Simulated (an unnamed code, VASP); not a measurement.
**Zr2S: VASP beside the unnamed code**

```xyz
3
Lattice="-2.0643 2.3260 3.1118 2.0643 -2.3260 3.1118 2.0643 2.3260 -3.1118" Properties=species:S:1:pos:R:3 pbc="T T T"
Zr    0.0000    0.0000    4.6756
Zr    0.0000    0.0000    1.5480
S     0.0000    2.3260    0.0000
```

Alike in both runs: task single point; functional PBE; k mesh 6 × 6 × 6; occupations gaussian, width 0.1 eV; collinear spin.

```csv
,VASP,unnamed code
version,VASP 6.6.1,unnamed code
potentials or method,"VASP PAW PBE potentials, release 64 (Zr_sv, S), cutoff 520 eV","scalar-relativistic, plane waves, PAW"
valence electrons in the cell,30,30
```

```csv
,VASP,unnamed code,unnamed code less VASP
gap on the k mesh at the Fermi level (eV),none,none,-
pressure (GPa),0.0,0.0,-0.05
"traceless stress, the component that is largest in VASP (GPa)",0.08,0.09,+0.012
rms of the force components (eV/Å),0.002,0.003,+0.0013
net moment per atom (μB),0.00,0.00,0.000
```

Atom by atom the forces differ by 0.001 eV/Å (rms over components). A gap of «none» marks a metal or a gap that the smearing closes. The functional is the same, so the differences come from potentials, cutoffs and numerics. The unnamed code's warnings: seeded moment not kept.

Cost of the runs:

- unnamed code: 12 s of wall time on 1 thread of an Arm Neoverse V1, started by `dft run input.yaml --threads 1 --pin off --max-ram 2560MiB --backend cpu --events-out ev --progress --plain --runs-dir out`.

Each run was timed once on a host shared with other jobs, which can slow it. A run may also have computed things that aren't shown. The unnamed code was a development build. These times show the scale of the cost.
